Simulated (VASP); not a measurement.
The system is Cr.

```
CELL_PARAMETERS angstrom
2.88390 0.00000 0.00000
0.00000 2.88390 0.00000
0.00000 0.00000 2.88390
ATOMIC_POSITIONS crystal
Cr 0.00000 0.00000 0.00000
Cr 0.50000 0.50000 0.50000
```

```yaml
Program: VASP 6.6.1
Task: relaxation of cell and atoms
Functional: LDA
Potentials_or_basis: VASP PAW LDA potentials, release 64 (Cr_pv)
Cutoff: 500 eV
k_mesh: 8 × 8 × 8
Occupations: gaussian, width 0.1 eV
Spin: no spin polarisation
```

At the start: pressure -24.5 GPa; volume 11.99 Å³/atom.

Where does the relaxation end?

Over 4 steps the energy falls by 93.9 meV/atom and the volume is 10.87 Å³/atom (-9.3 %); space group Im-3m (No. 229, to 0.1 Å) before and after.

The path:
| step | energy change (eV) | largest force (eV/Å) | pressure (GPa) | volume (Å³) |
| --- | --- | --- | --- | --- |
| 1 | 0.0000 | 0.0000 | -24.46 | 23.99 |
| 2 | 0.5492 | 0.0000 | 77.19 | 18.17 |
| 3 | -0.1872 | 0.0000 | -1.70 | 21.85 |
| 4 | -0.1879 | 0.0000 | -0.32 | 21.75 |

Final structure:
```yaml
crystal:
  lattice:
    - [2.79126, 0.00000, 0.00000]
    - [0.00000, 2.79126, 0.00000]
    - [0.00000, 0.00000, 2.79126]
  atoms:
    - { symbol: Cr, position: [0.00000, 0.00000, 0.00000] }
    - { symbol: Cr, position: [0.50000, 0.50000, 0.50000] }
```

Caveat: the run has no spin polarisation.

The LDA cell relaxation behind this (2 atoms in its input) took 30 s of wall time on one MPI rank of Intel Xeon 8481C. The command was `mpirun -np 1 vasp_std > vasp.out`. The host was shared with other jobs.
